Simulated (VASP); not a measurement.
A run of VASP 6.6.1 is set up as follows.

The input INCAR:

```
SYSTEM = In3O
PREC = Accurate
ENCUT = 600
EDIFF = 1E-6
ISMEAR = 0
SIGMA = 0.2
LREAL = .False.
LASPH = .True.
NELM = 120
ALGO = Normal
ISIF = 2
LWAVE = .False.
LCHARG = .False.
GGA = PE
NBANDS = 30
GGA_COMPAT = .False.
```

The input KPOINTS:

```
Automatic mesh
0
Gamma
  5 5 5
  0 0 0
```

The input POSCAR:

```
In3O
1.0
    0.0000000000      3.5276233594      3.5276233594
    3.5276233594      0.0000000000      3.5276233594
    3.5276233594      3.5276233594      0.0000000000
In O
3 1
Direct
    0.2500000000      0.2500000000      0.2500000000
    0.7500000000      0.7500000000      0.7500000000
    0.5000000000      0.5000000000      0.5000000000
    0.0000000000      0.0000000000      0.0000000000
```

Potentials or basis: VASP PAW PBE potentials, release 64 (In_d, O).

The run is started by

```sh
$ cat potpaw_PBE.64/In_d/POTCAR potpaw_PBE.64/O/POTCAR > POTCAR
$ mpirun -np 1 vasp_std > vasp.out
```

(1) What does it give for the band gap on the k mesh?

(2) Estimate the pressure.

Results:

(1) zero (an odd number of electrons rules out a gap without spin polarisation).

(2) -0.1 GPa.

Caveat: spin-orbit coupling is left out, which moves the levels of the heavy elements.

The PBE single point behind this (4 atoms in its input) took 50 s (wall time) on one MPI rank of Intel Xeon 8481C. The host was shared with other jobs.
